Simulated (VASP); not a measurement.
Here is a VASP 6.6.1 calculation.

The input INCAR:

```
SYSTEM = MnO
PREC = Accurate ; ENCUT = 600
EDIFF = 1E-6 ; ISMEAR = 0
SIGMA = 0.05 ; LREAL = .FALSE.
LASPH = .TRUE. ; NELM = 200
ALGO = Normal ; ISIF = 2
LWAVE = .FALSE. ; LCHARG = .FALSE.
ISPIN = 2 ; MAGMOM = 4.46 -4.46 0 0
LORBIT = 11 ; LMAXMIX = 4
GGA = PE ; NBANDS = 31
GGA_COMPAT = .FALSE.
```

The input KPOINTS:

```
regular mesh
0
G
  8 8 8
  0 0 0
```

File POSCAR:

```
MnO
1.0
   -2.1150402830     -2.1150402830      4.3655656908
   -4.3655656908     -2.1150402830      2.1150402830
   -2.1150402830     -4.3655656908      2.1150402830
Mn O
2 2
Direct
    0.0000000000      0.0000000000      0.0000000000
    0.5000000000      0.5000000000      0.5000000000
    1.2500000019     -0.7499999981     -0.7499999981
    1.7499999981     -0.2500000019     -0.2500000019
```

Potentials or basis: VASP PAW PBE potentials, release 64 (Mn_pv, O).

Launch:

```console
$ cat potpaw_PBE.64/Mn_pv/POTCAR potpaw_PBE.64/O/POTCAR > POTCAR
$ mpirun -np 1 vasp_std > vasp.out
```

**Question.** Predict the pressure.

**Answer.** 0.1 GPa.

**Question.** What does it give for the band gap on the k mesh?

**Answer.** 0.88 eV.

A k mesh can miss the band edges. As with any semilocal functional, this PBE gap is likely too small.

The PBE single point behind this (4 atoms in its input) needed 8.4 min of wall time on one MPI rank of virtual AMD Turin. The host was shared with other jobs.
